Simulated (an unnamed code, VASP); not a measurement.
**ZnCd2SeS2: VASP beside the unnamed code**

```
Zn Cd Se S
1.0
     3.70452   -4.82287    0.00000
     3.70452    4.82287    0.00000
     0.00000    0.00000    3.96529
Zn Cd Se S
1 2 1 2
Direct
  0.00000 0.00000 0.00000
  0.71791 0.28209 0.00000
  0.28209 0.71791 0.00000
  0.50000 0.50000 0.50000
  0.50000 0.00000 0.50000
  0.00000 0.50000 0.50000
```

Change from the starting cell: species swapped into the CeB2Ru2Rh type (Cmmm, No. 65).

Alike in both runs: functional PBE; k mesh 2 × 2 × 3; occupations gaussian, width 0.15 eV; no spin polarisation.

The unnamed code relaxed the structure, and its values are those at the end. VASP's run is a single point on that final structure, the one shown.

|  | VASP | unnamed code |
| --- | --- | --- |
| version | VASP 6.6.1 | unnamed code |
| potentials or method | VASP PAW PBE potentials, release 64 (Zn, Cd, Se, S) | scalar-relativistic, plane waves, PAW |
| plane-wave cutoff (eV) | 500 | 420 |
| valence electrons in the cell | 54 | 80 |

VASP gave:

| Quantity | Value |
| --- | --- |
| gap on the k mesh at the Fermi level (eV) | none |
| pressure (GPa) | 0.3 |
| rms of the force components (eV/Å) | 0.009 |

**Question.** What did the unnamed code give for the same quantities?

**Answer.** gap on the k mesh at the Fermi level (eV): none; pressure (GPa): 0.1; rms of the force components (eV/Å): 0.009.

A gap of «none» marks a metal or a gap that the smearing closes. VASP's potentials hold 54 valence electrons a cell and the unnamed code's 80, so a difference there can come from the potentials and not from the codes.

The k mesh is coarse, so the values compare programs but aren't converged.

Run times:

- unnamed code: 25 s of wall time on 1 thread of an Intel Xeon Platinum 8488C (Sapphire Rapids), started by `dft run input.yaml --threads 1 --pin off --max-ram 2560MiB --backend cpu --events-out ev --progress --plain --runs-dir out`.

Each run was timed once on a shared host, so it is rough. The unnamed code's time covers its whole relaxation, of 8 steps. The unnamed code was a development build.
